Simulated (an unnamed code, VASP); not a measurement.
# Hf3SiMo: VASP beside the unnamed code

```
Hf Si Mo
1.0
     4.01482    0.00000    0.00000
     0.00000    5.21376    0.00000
     0.00000    0.00000    5.25275
Hf Si Mo
3 1 1
Cartesian
  2.0074 1.3568 0.0000
  2.0074 3.8569 0.0000
  0.0000 0.0000 0.0000
  2.0074 0.0000 2.6264
  0.0000 0.0000 2.6264
```

Alike in both runs: task relaxation of cell and atoms; functional PBE; k mesh 4 × 4 × 4; occupations gaussian, width 0.1 eV; no spin polarisation.

|  | VASP | unnamed code |
| --- | --- | --- |
| version | VASP 6.6.1 | unnamed code |
| potentials or method | VASP PAW PBE potentials, release 64 (Hf_pv, Si, Mo_sv) | scalar-relativistic, plane waves, PAW |
| plane-wave cutoff (eV) | 600 | 420 |
| valence electrons in the cell | 48 | 96 |

```tsv
	VASP	unnamed code	unnamed code less VASP
gap on the k mesh at the Fermi level, each at its own relaxed structure (eV)	none	none	-
relaxed volume (Å³/atom)	29.12	29.22	+0.102
relaxed length of the cell vector where the two differ most in proportion (Å)	6.101	6.130	+0.0290
```

A gap of «none» marks a metal or a gap that the smearing closes. VASP's potentials hold 48 valence electrons a cell and the unnamed code's 96, so a difference there can come from the potentials and not from the codes.

The k mesh is coarse, so the values compare programs but aren't converged. Neither program's run includes spin-orbit coupling. Noted on VASP's run: the volume moved by over 15 %.

Run times:

|  | VASP | unnamed code |
| --- | --- | --- |
| wall time | not given | 147 s |
| run on | 1 core | 1 thread |
| processor | AMD EPYC 9R45 (Zen 5) | Arm Neoverse V2 |
| launch command | `mpirun -np 1 vasp_std > vasp.out` | `dft run input.yaml --threads 1 --pin off --max-ram 2560MiB --backend cpu --events-out ev --progress --plain --runs-dir out` |

Each run was timed once on a host shared with other jobs, which can slow it. The unnamed code's time covers its whole relaxation, of 11 steps. The unnamed code was a development build.
